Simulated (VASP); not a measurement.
# Co: single point with r2SCAN

The system is Co.

```xyz
1
Lattice="0.0000 1.7074 1.7074 1.7074 0.0000 1.7074 1.7074 1.7074 0.0000" Properties=species:S:1:pos:R:3 pbc="T T T"
Co    0.0000    0.0000    0.0000
```

This isn't the form of Co at room conditions, which is hcp.

* Program: VASP 6.6.1
* Task: single point
* Functional: r2SCAN
* Potentials or basis: VASP PAW PBE potentials, release 64 (Co)
* Cutoff: 520 eV
* k mesh: 26 × 26 × 26
* Occupations: fermi-dirac, width 0.1 eV
* Spin: no spin polarisation

The pressure is 0.2 GPa and the band gap on the k mesh is zero (an odd number of electrons rules out a gap without spin polarisation).

Levels at points of the mesh, in eV from the Fermi level:
| k point | band 1 | band 2 | band 3 | band 4 | band 5 | band 6 | band 7 | band 8 |
| --- | --- | --- | --- | --- | --- | --- | --- | --- |
| (0.00, 0.00, 0.00) | -9.75 | -2.02 | -2.02 | -2.02 | -0.68 | -0.68 | 24.87 | 30.53 |
| (0.50, 0.00, 0.00) | -5.22 | -2.16 | -2.16 | -0.23 | 0.38 | 0.38 | 7.85 | 23.41 |
| (0.50, 0.50, 0.00) | -5.28 | -4.49 | 0.28 | 0.68 | 0.68 | 2.96 | 11.44 | 16.91 |

Run time: 7.4 min on 1 thread of AMD EPYC 7R13, with other jobs on the host, peak memory 0.14 GiB.

Caveat: the PAW data sets were made with another functional, which shifts forces and pressure a little; the run has no spin polarisation. Spin polarisation is off, so any magnetic state and its effect on volume and gap are missing.
